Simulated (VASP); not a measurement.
# BeTe6 in VASP: a series of runs

Runs on BeTe6. Level: PBE. Tasks: single point.

Program: VASP 6.6.1. These are calculated values, not measurements. Logs are shortened: lines on timing, memory, paths and dates and some standing lists are left out, and cuts for length are marked.

### 1 The cell of the first run

The structure is cubic, space group Fm-3m (No. 225). Conventional cell: a = 9.759 Å, b = 9.759 Å, c = 9.759 Å, α = 90.00°, β = 90.00°, γ = 90.00°. Be (site symmetry m-3m) has 6 Te at 2.53 Å within 3.3 Å. Within 3.4 Å of Te (site symmetry 4mm) lie 1 Be at 2.53 Å and 4 Te at 3.33 Å.

The cell was generated, and may not be a known phase.

### 2 Single point, PBE

INCAR

```
SYSTEM = BeTe6
  ALGO = Normal
  EDIFF = 1E-6
  ENCUT = 600
  GGA = PE
  GGA_COMPAT = .FALSE.
  ISIF = 2
  ISMEAR = 0
  LASPH = .TRUE.
  LCHARG = .FALSE.
  LREAL = .FALSE.
  LWAVE = .FALSE.
  NBANDS = 28
  NELM = 120
  PREC = Accurate
  SIGMA = 0.2
```

KPOINTS

```
k-points
0
G
  3 3 3
  0 0 0
```

POSCAR

```
BeTe6
1.0
    0.0000000000      4.8792774621      4.8792774621
    4.8792774621      0.0000000000      4.8792774621
    4.8792774621      4.8792774621      0.0000000000
Be Te
1 6
Direct
    0.5000000000      0.5000000000      0.5000000000
    0.2410823380      0.7589176620      0.7589176620
    0.7589176620      0.2410823380      0.2410823380
    0.7589176620      0.2410823380      0.7589176620
    0.2410823380      0.7589176620      0.2410823380
    0.7589176620      0.7589176620      0.2410823380
    0.2410823380      0.2410823380      0.7589176620
```

Potentials or basis: VASP PAW PBE potentials, release 64 (Be, Te).

Started as:

```sh
$ cat potpaw_PBE.64/Be/POTCAR potpaw_PBE.64/Te/POTCAR > POTCAR
$ mpirun -np 1 vasp_std > vasp.out
```

OUTCAR:

```text
SYSTEM = BeTe6
   EDIFF = 1E-6
   ENCUT = 600
   GGA = PE
   ISIF = 2
   ISMEAR = 0
   LASPH = .TRUE.
   LREAL = .FALSE.
   NELM = 120
   PREC = Accurate

 ion  position               nearest neighbor table
   1  0.500  0.500  0.500-   2 2.53   3 2.53   4 2.53   5 2.53   6 2.53   7 2.53
   2  0.241  0.759  0.759-   1 2.53   4 3.33   5 3.33   6 3.33   7 3.33   4 3.57   6 3.57   5 3.57
                             7 3.57
   3  0.759  0.241  0.241-   1 2.53   4 3.33   5 3.33   6 3.33   7 3.33   4 3.57   6 3.57   5 3.57
                             7 3.57
   4  0.759  0.241  0.759-   1 2.53   2 3.33   3 3.33   6 3.33   7 3.33   6 3.57   3 3.57   2 3.57
                             7 3.57
   5  0.241  0.759  0.241-   1 2.53   2 3.33   3 3.33   6 3.33   7 3.33   2 3.57   6 3.57   3 3.57
                             7 3.57
   6  0.759  0.759  0.241-   1 2.53   2 3.33   3 3.33   4 3.33   5 3.33   4 3.57   3 3.57   2 3.57
                             5 3.57
   7  0.241  0.241  0.759-   1 2.53   2 3.33   3 3.33   4 3.33   5 3.33   3 3.57   2 3.57   5 3.57
                             4 3.57

  LATTYP: Found a face centered cubic cell.
 ALAT       =     9.7585549242

  Lattice vectors:

 A1 = (   0.0000000000,   4.8792774621,   4.8792774621)
 A2 = (   4.8792774621,   0.0000000000,   4.8792774621)
 A3 = (   4.8792774621,   4.8792774621,   0.0000000000)

Analysis of symmetry for initial positions (statically):
=====================================================================
 Subroutine PRICEL returns:
 Original cell was already a primitive cell.

 Routine SETGRP: Setting up the symmetry group for a
 face centered cubic supercell.

 Subroutine GETGRP returns: Found 48 space group operations
 (whereof 48 operations were pure point group operations)
 out of a pool of 48 trial point group operations.

The static configuration has the point symmetry O_h .

Analysis of symmetry for dynamics (positions and initial velocities):
=====================================================================
 Subroutine PRICEL returns:
 Original cell was already a primitive cell.

 Routine SETGRP: Setting up the symmetry group for a
 face centered cubic supercell.

 Subroutine GETGRP returns: Found 48 space group operations
 (whereof 48 operations were pure point group operations)
 out of a pool of 48 trial point group operations.

The dynamic configuration has the point symmetry O_h .

 Subroutine INISYM returns: Found 48 space group operations
 (whereof 48 operations are pure point group operations),
 and found     1 'primitive' translations

----------------------------------------------------------------------------------------

                                     Primitive cell

  volume of cell :     232.3253

  direct lattice vectors                    reciprocal lattice vectors
     0.000000000  4.879277462  4.879277462    -0.102474189  0.102474189  0.102474189
     4.879277462  0.000000000  4.879277462     0.102474189 -0.102474189  0.102474189
     4.879277462  4.879277462  0.000000000     0.102474189  0.102474189 -0.102474189

  length of vectors
     6.900340361  6.900340361  6.900340361     0.177490502  0.177490502  0.177490502

  position of ions in fractional coordinates (direct lattice)
     0.500000000  0.500000000  0.500000000
     0.241082338  0.758917662  0.758917662
     0.758917662  0.241082338  0.241082338
     0.758917662  0.241082338  0.758917662
     0.241082338  0.758917662  0.241082338
     0.758917662  0.758917662  0.241082338
     0.241082338  0.241082338  0.758917662

  ion indices of the primitive-cell ions
   primitive index   ion index
                 1           1
                 2           2
                 3           3
                 4           4
                 5           5
                 6           6
                 7           7

----------------------------------------------------------------------------------------

 KPOINTS: k-points

Automatic generation of k-mesh.
 Grid dimensions read from file:
 generate k-points for:    3    3    3

 Generating k-lattice:

  Cartesian coordinates                     Fractional coordinates (reciprocal lattice)
    -0.034158063  0.034158063  0.034158063     0.333333333  0.000000000  0.000000000
     0.034158063 -0.034158063  0.034158063     0.000000000  0.333333333  0.000000000
     0.034158063  0.034158063 -0.034158063     0.000000000  0.000000000  0.333333333

  Length of vectors
     0.059163501  0.059163501  0.059163501

  Shift w.r.t. Gamma in fractional coordinates (k-lattice)
     0.000000000  0.000000000  0.000000000

 Subroutine IBZKPT returns following result:
 ===========================================

 Found      4 irreducible k-points:

 Following reciprocal coordinates:
            Coordinates               Weight
  0.000000  0.000000  0.000000      1.000000
  0.333333  0.000000  0.000000      8.000000
  0.333333  0.333333  0.000000      6.000000
 -0.333333  0.333333  0.000000     12.000000
   k-points           NKPTS =      4   k-points in BZ     NKDIM =      4   number of bands    NBANDS=     28
   number of dos      NEDOS =    301   number of ions     NIONS =      7
   total plane-waves  NPLWV = 175616
   dimension x,y,z NGX =    56 NGY =   56 NGZ =   56
   dimension x,y,z NGXF=   112 NGYF=  112 NGZF=  112
   ions per type =               1   6
   NGX,Y,Z   is equivalent  to a cutoff of  13.49, 13.49, 13.49 a.u.
   NGXF,Y,Z  is equivalent  to a cutoff of  26.98, 26.98, 26.98 a.u.
 SYSTEM =  BeTe6
   PREC   = accura    normal or accurate (medium, high low for compatibility)
   ISTART =      0    job   : 0-new  1-cont  2-samecut
   ICHARG =      2    charge: 1-file 2-atom 10-const
   ISPIN  =      1    spin polarized calculation?
   LNONCOLLINEAR =      F non collinear calculations
   LSORBIT =      F    spin-orbit coupling
   LASPH  =      T    aspherical Exc in radial PAW
   ENCUT  =  600.0 eV  44.10 Ry    6.64 a.u.  13.78 13.78 13.78*2*pi/ulx,y,z
   NELM   =    120;   NELMIN=  2; NELMDL= -5     # of ELM steps
   EDIFF  = 0.1E-05   stopping-criterion for ELM
   LREAL  =      F    real-space projection
   EDIFFG = 0.1E-04   stopping-criterion for IOM
   NSW    =      0    number of steps for IOM
   IBRION =     -1    ionic relax: 0-MD 1-quasi-New 2-CG
   NFREE  =      0    steps in history (QN), initial steepest desc. (CG)
   ISIF   =      2    stress and relaxation
   ISYM   =      2    0-nonsym 1-usesym 2-fastsym
   POTIM  = 0.5000    time-step for ionic-motion
   TEBEG  =    0.0;   TEEND  =   0.0 temperature during run
   PSTRESS=    0.0 pullay stress
   NELECT =      38.0000    total number of electrons
   NUPDOWN=      -1.0000    fix difference up-down
   EMIN   =  10.00;   EMAX   =-10.00  energy-range for DOS
   EFERMI =   0.00;   METHOD = LEGACY
   ISMEAR =     0;   SIGMA  =   0.20  broadening in eV -4-tet -1-fermi 0-gaus
   EFERMI_NEDOS =   21; number of points for ismear=-14 and -15
   IALGO  =     38    algorithm
   IMIX   =      4    mixing-type and parameters
     AMIX     =   0.40;   BMIX     =  1.00
     AMIX_MAG =   1.60;   BMIX_MAG =  1.00
  volume/ion in A,a.u.               =      33.19       223.97
  Fermi-wavevector in a.u.,A,eV,Ry     =   0.895304  1.691879 10.906011  0.801569
  Thomas-Fermi vector in A             =   2.017619
   LORBIT       =      0    0 simple, 1 ext, 2 COOP (PROOUT), +10 PAW based schemes
   GGA     = PE    functional components
   LHFCALC =     F    Hartree Fock is set to
   AEXX    =    0.0000 exact exchange contribution
   IVDW    =     0    specifies the selected vdW correction
   LEPSILON=     F    determine dielectric tensor
   LRPA    =     F    only Hartree local field effects (RPA)
 non-spin polarized calculation
 Gauss-broadening in eV      SIGMA  =   0.20
  energy-cutoff  :      600.00
  volume of cell :      232.33
 maximum number of plane-waves:      7799
   NGX = 27   NGY = 27   NGZ = 27

 number of electron      38.0000001 magnetization

 Free energy of the ion-electron system (eV)
  ---------------------------------------------------
  ext. energy  EPLUGINS =         0.00000000
  ---------------------------------------------------
  free energy    TOTEN  =       -20.17672665 eV

  energy without entropy =      -20.03459140  energy(sigma->0) =      -20.10565903

 E-fermi :   4.8084     XC(G=0):  -8.6175

 val. band max:        4.6724659974   @ k =  -0.3333   0.3333   0.0000
 cond. band min:       4.9115402135   @ k =   0.3333   0.3333   0.0000
 fundamental gap:      0.2390742161
 Fermi energy:         4.8084483919

 k-point     1 :       0.0000    0.0000    0.0000
  band No.  band energies     occupation
      1      -8.1744      2.00000
      2      -6.0615      2.00000
      3      -6.0615      2.00000
      4      -6.0615      2.00000
      5      -4.8454      2.00000
      6      -4.8454      2.00000
[... 20 lines left out ...]
     27      10.2721      0.00000
     28      10.2727      0.00000

 k-point     2 :       0.3333    0.0000    0.0000
  band No.  band energies     occupation
      1      -7.8068      2.00000
      2      -6.8066      2.00000
      3      -5.8512      2.00000
      4      -5.8512      2.00000
      5      -5.2680      2.00000
      6      -5.2680      2.00000
[... 20 lines left out ...]
     27       9.2742      0.00000
     28      10.7247      0.00000

 k-point     3 :       0.3333    0.3333    0.0000
  band No.  band energies     occupation
      1      -7.7130      2.00000
      2      -6.3317      2.00000
      3      -6.1758      2.00000
      4      -6.1758      2.00000
      5      -5.9022      2.00000
      6      -4.7897      2.00000
[... 20 lines left out ...]
     27      10.2746      0.00000
     28      10.2746      0.00000

 k-point     4 :      -0.3333    0.3333    0.0000
  band No.  band energies     occupation
      1      -7.3135      2.00000
      2      -7.0756      2.00000
      3      -6.2915      2.00000
      4      -5.9547      2.00000
      5      -5.5008      2.00000
      6      -5.1863      2.00000
[... 20 lines left out ...]
     27       9.7651      0.00000
     28      10.5430      0.00000

------------------------ aborting loop because EDIFF is reached ----------------------------------------

  FORCE on cell =-STRESS in cart. coord.  units (eV):
  Direction    XX          YY          ZZ          XY          YZ          ZX
  --------------------------------------------------------------------------------------
  -------------------------------------------------------------------------------------
  Total        0.0705110      0.0705110      0.0705110     -0.0000000     -0.0000000      0.0000000
  in kB        0.4862628      0.4862628      0.4862628     -0.0000000     -0.0000000      0.0000000
  external PRESSURE =       0.4862628 kB  Pullay stress =       0.0000000 kB

 VOLUME and BASIS-vectors are now :
 -----------------------------------------------------------------------------
  energy-cutoff  :      600.00
  volume of cell :      232.33
      direct lattice vectors                 reciprocal lattice vectors
     0.000000000  4.879277462  4.879277462    -0.102474189  0.102474189  0.102474189
     4.879277462  0.000000000  4.879277462     0.102474189 -0.102474189  0.102474189
     4.879277462  4.879277462  0.000000000     0.102474189  0.102474189 -0.102474189

 POSITION                                       TOTAL-FORCE (eV/Angst)
 -----------------------------------------------------------------------------------
      4.87928      4.87928      4.87928        -0.000000      0.000000      0.000000
      7.40594      4.87928      4.87928        -0.011941      0.000000      0.000000
      2.35262      4.87928      4.87928         0.011941      0.000000      0.000000
      4.87928      7.40594      4.87928         0.000000     -0.011941      0.000000
      4.87928      2.35262      4.87928         0.000000      0.011941      0.000000
      4.87928      4.87928      7.40594         0.000000      0.000000     -0.011941
      4.87928      4.87928      2.35262         0.000000      0.000000      0.011941
 -----------------------------------------------------------------------------------
    total drift:                               -0.000000      0.000000     -0.000000

  FREE ENERGIE OF THE ION-ELECTRON SYSTEM (eV)
  ---------------------------------------------------
  free  energy   TOTEN  =       -20.1767266480 eV

  energy  without entropy=      -20.0345914039  energy(sigma->0) =      -20.10565903
```

Run time: 83 s. Hardware: 1 thread of Intel Xeon 8481C, shared host; peak memory 0.4 GiB.

Results:

| Quantity | Value |
| --- | --- |
| Free energy | -20.1767 eV |
| Pressure | 0.0 GPa |
| Largest force | 0.012 eV/Å |
| Band gap on the k mesh | zero (bands 19 and 20 overlap by 1.12 eV) |

Forces in eV/Å, atoms in the order of the input:
```
Be   0.000  0.000  0.000
Te  -0.012  0.000  0.000
Te   0.012  0.000  0.000
Te   0.000 -0.012  0.000
Te   0.000  0.012  0.000
Te   0.000  0.000 -0.012
Te   0.000  0.000  0.012
```

Levels at points of the mesh, in eV from the Fermi level:
```csv
k point,band 15,band 16,band 17,band 18,band 19,band 20,band 21,band 22
"(0.00, 0.00, 0.00)",-0.30,-0.30,0.98,0.98,0.98,1.20,1.38,1.38
```

Caveat: the k points lie up to 0.37 Å⁻¹ apart, too coarse for converged energies and pressures of a metal; spin-orbit coupling is left out, which moves the levels of the heavy elements.

### 3 Single point, PBE

This run uses another cell than the first one, of 29.38 Å³/atom.

INCAR

```
ALGO = Normal
EDIFF = 1E-6
ENCUT = 600
GGA = PE
GGA_COMPAT = F
ISIF = 2
ISMEAR = 0
LASPH = T
LCHARG = F
LREAL = F
LWAVE = F
NBANDS = 28
NELM = 120
PREC = Accurate
SIGMA = 0.2
```

KPOINTS

```
k-points
0
Gamma
  3 3 3
```

POSCAR

```
BeTe6
1.0
    0.0000000000      4.6851920765      4.6851920765
    4.6851920765      0.0000000000      4.6851920765
    4.6851920765      4.6851920765      0.0000000000
Be Te
1 6
Direct
    0.5000000000      0.5000000000      0.5000000000
    0.5000000000      0.0000000000      0.0000000000
    0.0000000000      0.5000000000      0.5000000000
    0.0000000000      0.5000000000      0.0000000000
    0.5000000000      0.0000000000      0.5000000000
    0.0000000000      0.0000000000      0.5000000000
    0.5000000000      0.5000000000      0.0000000000
```

Potentials or basis: VASP PAW PBE potentials, release 64 (Be, Te).

Started as:

```sh
$ cat potpaw_PBE.64/Be/POTCAR potpaw_PBE.64/Te/POTCAR > POTCAR
$ mpirun -np 1 vasp_std > vasp.out
```

Run time: 35 s. Hardware: 1 thread of Intel Xeon 8481C, shared host; peak memory 0.37 GiB.

Results (log left out):

| Property | Result |
| --- | --- |
| Free energy | -18.3948 eV |
| Pressure | -0.1 GPa |
| Band gap on the k mesh | zero (bands 19 and 20 overlap by 1.41 eV) |

Levels at points of the mesh, in eV from the Fermi level:
```csv
k point,band 17,band 18,band 19,band 20,band 21,band 22
"(0.00, 0.00, 0.00)",-0.39,1.41,1.41,1.41,1.99,2.11
```

Caveat: the k points lie up to 0.39 Å⁻¹ apart, too coarse for converged energies and pressures of a metal; spin-orbit coupling is left out, which moves the levels of the heavy elements.

### 4 Single point, PBE

This run uses another cell than the first one, of 28.92 Å³/atom.

INCAR

```
PREC     = Accurate       # precision mode
ENCUT    = 600            # plane-wave cutoff, eV
EDIFF    = 1E-6           # SCF threshold, eV
ISMEAR   = 0              # smearing method
SIGMA    = 0.2            # smearing width, eV
LREAL    = F              # projectors in reciprocal space
LASPH    = T              # aspherical terms in the spheres
NELM     = 120            # most SCF steps
ALGO     = Normal         # electronic algorithm
ISIF     = 2              # what is computed and relaxed
LWAVE    = F              # write WAVECAR
LCHARG   = T              # write CHGCAR
GGA      = PE             # functional
LELF     = T              # ELF
LVHAR    = T            
NBANDS   = 28             # bands
GGA_COMPAT= F
```

KPOINTS

```
Automatic mesh
0
Gamma
  3 3 3
```

POSCAR

```
BeTe6
1.0
    0.0000000000      4.6605604137      4.6605604137
    4.6605604137      0.0000000000      4.6605604137
    4.6605604137      4.6605604137      0.0000000000
Be Te
1 6
Direct
    0.5000000000      0.5000000000      0.5000000000
    0.5004555893      0.9995444107      0.9995444107
    0.9995444107      0.5004555893      0.5004555893
    0.9995444107      0.5004555893      0.9995444107
    0.5004555893      0.9995444107      0.5004555893
    0.9995444107      0.9995444107      0.5004555893
    0.5004555893      0.5004555893      0.9995444107
```

Started as:

```sh
$ cat potpaw_PBE.64/Be/POTCAR potpaw_PBE.64/Te/POTCAR > POTCAR
$ mpirun -np 1 vasp_std > vasp.out
```

Run time: 71 s. Hardware: 1 thread of Intel Xeon 8481C, shared host; peak memory 0.38 GiB.

It converged, with:

| Quantity | Value |
| --- | --- |
| Free energy | -18.3895 eV |
| Pressure | 0.6 GPa |
| Largest force | 0.037 eV/Å |
| Band gap on the k mesh | zero (bands 19 and 20 overlap by 1.43 eV) |

Forces in eV/Å, atoms in the order of the input:
```
Be   0.000  0.000  0.000
Te   0.037  0.000  0.000
Te  -0.037  0.000  0.000
Te   0.000  0.037  0.000
Te   0.000 -0.037  0.000
Te   0.000  0.000  0.037
Te   0.000  0.000 -0.037
```

Levels at points of the mesh, in eV from the Fermi level:
```tsv
k point	band 17	band 18	band 19	band 20	band 21	band 22
(0.00, 0.00, 0.00)	-0.40	1.43	1.43	1.43	1.91	2.16
```

Caveat: the k points lie up to 0.39 Å⁻¹ apart, too coarse for converged energies and pressures of a metal; spin-orbit coupling is left out, which moves the levels of the heavy elements.

### 5 Overview

| cell | gap on the mesh (eV) | pressure (GPa) | largest force (eV/Å) |
| --- | --- | --- | --- |
| a = 6.900 Å, angles 60.0°, 7 atoms, atomic positions A | none | 0.0 | 0.01 |
| a = 6.626 Å, angles 60.0°, 7 atoms, atomic positions B | none | -0.1 | - |
| a = 6.591 Å, angles 60.0°, 7 atoms, atomic positions C | none | 0.6 | 0.04 |

Alike in all rows: task single point; level PBE; potentials or basis VASP PAW PBE potentials, release 64 (Be, Te); no spin polarisation; k mesh 3 × 3 × 3; cutoff (eV) 600; smearing gaussian 0.2 eV.

Caveats: all runs use coarse meshes; spin-orbit coupling is left out, which moves the levels of the heavy elements.

Total energies depend on the potentials used, so only differences within one code and one set of settings carry meaning.

The gap in the log of VASP goes by the Fermi energy; the results here count the filled bands.